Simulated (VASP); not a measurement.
A run of VASP 6.6.1 is set up as follows.

INCAR

```
SYSTEM = LiIn32O48
PREC = Accurate
ENCUT = 650
EDIFF = 1E-6
ISMEAR = -1
SIGMA = 0.01
LREAL = Auto
LASPH = .TRUE.
NELM = 120
ALGO = Normal
ISIF = 2
LWAVE = .FALSE.
LCHARG = .TRUE.
GGA = PE
LELF = .TRUE.
LVHAR = .TRUE.
NELECT = 706.0
NBANDS = 400
GGA_COMPAT = .FALSE.
```

Contents of KPOINTS:

```
regular mesh
0
G
  1 1 1
  0 0 0
```

Contents of POSCAR:

```
LiIn32O48
1.0
   10.2885650300      0.0000000000      0.0000000000
    0.0000000000     10.2885650300      0.0000000000
    0.0000000000      0.0000000000     10.2885650300
In O Li
32 48 1
Direct
   -0.0008621222      0.7515687540      0.5355366841
    0.5003962151      0.2506757738      0.0327082542
    0.0022251888      0.2514802591      0.4683670644
    0.4999795389      0.7494607827      0.9638591943
    0.2468583318      0.7483042560      0.2512484484
    0.7517081320      0.2510613475      0.7518181571
    0.2480848391      0.2512265795      0.7525735588
    0.7507331661      0.7502560345      0.2511264683
    0.0372097565      0.5025110873      0.2503543490
    0.5346339343     -0.0004871428      0.7513271265
    0.4608572708     -0.0158866664      0.2428429030
    0.9653065292      0.5022785962      0.7508123803
   -0.0009944050      0.7514068267      0.0347394412
    0.4975472270      0.2544444237      0.5496059930
    0.0018042361      0.2519414508      0.9634619571
    0.4998601831      0.7500000221      0.4671600934
    0.2513337859      0.0347384693      0.5017028113
    0.7505830966      0.5377390320     -0.0004246462
    0.0339099767      0.0008198422      0.7498517993
    0.5353926407      0.5036936623      0.2504842991
    0.2489326736      0.7510125054      0.7504083395
    0.7706422593      0.2613038837      0.2416366124
    0.2483773969      0.2484776052      0.2505882008
    0.7500782643      0.7522753637      0.7497505218
    0.4642093417      0.5033984802      0.7524776271
    0.9666120563     -0.0005492505      0.2521962968
    0.2506017110      0.4657915838      0.0015234389
    0.7496864701      0.9688415217      0.4997305246
    0.2476888655      0.9650453655     -0.0012380735
    0.7500078949      0.4667444863      0.5026480355
    0.2494361451      0.5358591780      0.5013358019
    0.7511319584      0.0350715575      0.0005521664
    0.3952435532      0.1561077755      0.3857012118
    0.8892294478      0.6573284982      0.8829387746
    0.1569251878      0.3829522376      0.3905865384
    0.6547109320      0.8841061872      0.8908355026
    0.3439907305      0.6175649356      0.8905367243
    0.8463602042      0.1213084620      0.3879471033
    0.1112943347      0.1559536238      0.6183982879
    0.6101685689      0.6567722496      0.1176581959
    0.3462133922      0.1135188432      0.1122831995
    0.8445077593      0.6188680328      0.6111875642
    0.3891592256      0.6564289559      0.6180332225
    0.8940235080      0.1542427924      0.1144371442
    0.1193688329      0.1101565667      0.3469094076
    0.6173272931      0.6123054072      0.8450944300
    0.3823672192      0.6108258034      0.3458161551
    0.8829604492      0.1114262287      0.8452444996
    0.3823556530      0.8900661048      0.8453482069
    0.8867596184      0.3956171719      0.3480738071
    0.3850959768      0.8385598939      0.1141895878
    0.8893725192      0.3463628786      0.6179240722
    0.1173799258      0.3920201688      0.8459821146
    0.6159300137      0.8891174788      0.3443385924
    0.1163814387      0.8896656602      0.1556216047
    0.6173559657      0.3925863314      0.6589711957
    0.1092026922      0.6557311909      0.3841417135
    0.6118426604      0.1546940701      0.8865451084
    0.1089785599      0.8459655914      0.8827842341
    0.6121889672      0.3426656671      0.3851587649
    0.3431653481      0.8825509654      0.3892032551
    0.8453076765      0.3844616804      0.8908159664
    0.3430166393      0.3853825085      0.6148574638
    0.8437313634      0.8850550075      0.1120099836
    0.1550326985      0.6171366932      0.1102359752
    0.6545234423      0.1192753311      0.6127796230
    0.1166281203      0.6117664593      0.6554780944
    0.6149352200      0.1179667909      0.1665631694
    0.3896270265      0.3457566716      0.8846652544
    0.8884891113      0.8469555253      0.3840321744
    0.1549095520      0.8839597139      0.6105795105
    0.6577693760      0.3850680817      0.1117789504
    0.1547403351      0.1181323145      0.8905109676
    0.6548974498      0.6165077425      0.3907876354
    0.3817541113      0.1111016936      0.6587108095
    0.8833598246      0.6118145710      0.1556009993
    0.3864715816      0.3855993512      0.1590300489
    0.8819942308      0.8920826153      0.6547177357
    0.1112521519      0.3449873709      0.1181208455
    0.6103608211      0.8472613017      0.6166568400
    0.5405665400      0.2066476709      0.3057298069
```

Potentials or basis: VASP PAW PBE potentials, release 64 (In_d, O, Li_sv).

The run is started by

```console
$ cat potpaw_PBE.64/In_d/POTCAR potpaw_PBE.64/O/POTCAR potpaw_PBE.64/Li_sv/POTCAR > POTCAR
$ mpirun -np 1 vasp_gam > vasp.out
```

Q: Estimate the largest force.

A: 0.442 eV/Å.

Forces on the atoms (eV/Å):
```
In   0.005  0.002  0.003
In  -0.001  0.005 -0.007
In   0.002  0.002  0.008
In   0.001 -0.004 -0.005
In   0.004  0.005  0.010
In  -0.001  0.002  0.003
In   0.002 -0.003 -0.009
In   0.010 -0.004  0.010
In   0.001 -0.005  0.001
In  -0.001 -0.003  0.004
In   0.040  0.011  0.019
In   0.008 -0.001  0.006
In   0.009 -0.005 -0.008
In   0.035 -0.020 -0.006
In  -0.006 -0.009 -0.004
In   0.010 -0.008 -0.005
In  -0.010 -0.009  0.012
In   0.006 -0.008  0.000
In   0.001 -0.005 -0.001
In   0.007  0.021 -0.009
In  -0.006 -0.005  0.007
In  -0.018 -0.021  0.049
In  -0.040 -0.004 -0.013
In   0.008 -0.001  0.000
In   0.021 -0.012 -0.016
In  -0.001  0.003  0.005
In  -0.006  0.002 -0.003
In  -0.003  0.009 -0.011
In  -0.006 -0.002  0.008
In   0.008  0.009  0.003
In  -0.007 -0.007 -0.004
In  -0.007  0.000  0.026
O   -0.051 -0.013  0.016
O    0.005  0.000 -0.002
O    0.002 -0.007  0.003
O    0.006 -0.005  0.015
O   -0.001  0.008  0.012
O    0.022 -0.008  0.017
O   -0.005  0.001  0.006
O    0.002 -0.002  0.002
O    0.012  0.010  0.001
O   -0.001  0.007 -0.003
O    0.008 -0.002  0.003
O    0.010 -0.012  0.010
O    0.006 -0.011  0.003
O    0.011 -0.014 -0.006
O    0.000 -0.007 -0.003
O    0.007 -0.010  0.004
O    0.002  0.002 -0.001
O    0.001  0.007  0.015
O    0.008 -0.008  0.000
O    0.014 -0.006  0.012
O    0.001  0.006 -0.008
O    0.018 -0.016 -0.002
O    0.012  0.005  0.004
O    0.012  0.005  0.014
O   -0.003  0.003  0.004
O    0.003 -0.003 -0.013
O   -0.002 -0.009 -0.002
O    0.002  0.022  0.013
O   -0.004 -0.010  0.025
O   -0.002 -0.004  0.015
O    0.010 -0.012 -0.013
O    0.006 -0.010 -0.005
O    0.002  0.002 -0.001
O    0.018 -0.009  0.008
O    0.006 -0.012  0.003
O    0.014 -0.012 -0.018
O   -0.002  0.007 -0.005
O    0.008 -0.009  0.000
O    0.004 -0.010 -0.001
O    0.001 -0.024  0.008
O    0.014  0.001  0.010
O    0.008  0.002  0.007
O   -0.005 -0.017  0.003
O   -0.003 -0.017  0.004
O    0.010 -0.012  0.016
O   -0.002  0.008  0.003
O   -0.003 -0.001  0.005
O   -0.005 -0.006  0.008
Li  -0.238  0.268 -0.259
```

Caveat: the k points lie up to 0.61 Å⁻¹ apart; the cell carries a net charge on a neutralising background, which shifts energy and pressure.

Run time: the PBE single point behind this (81 atoms in its input) needed 49 min on one MPI rank of Intel Xeon 8259CL. The host was shared with other jobs.
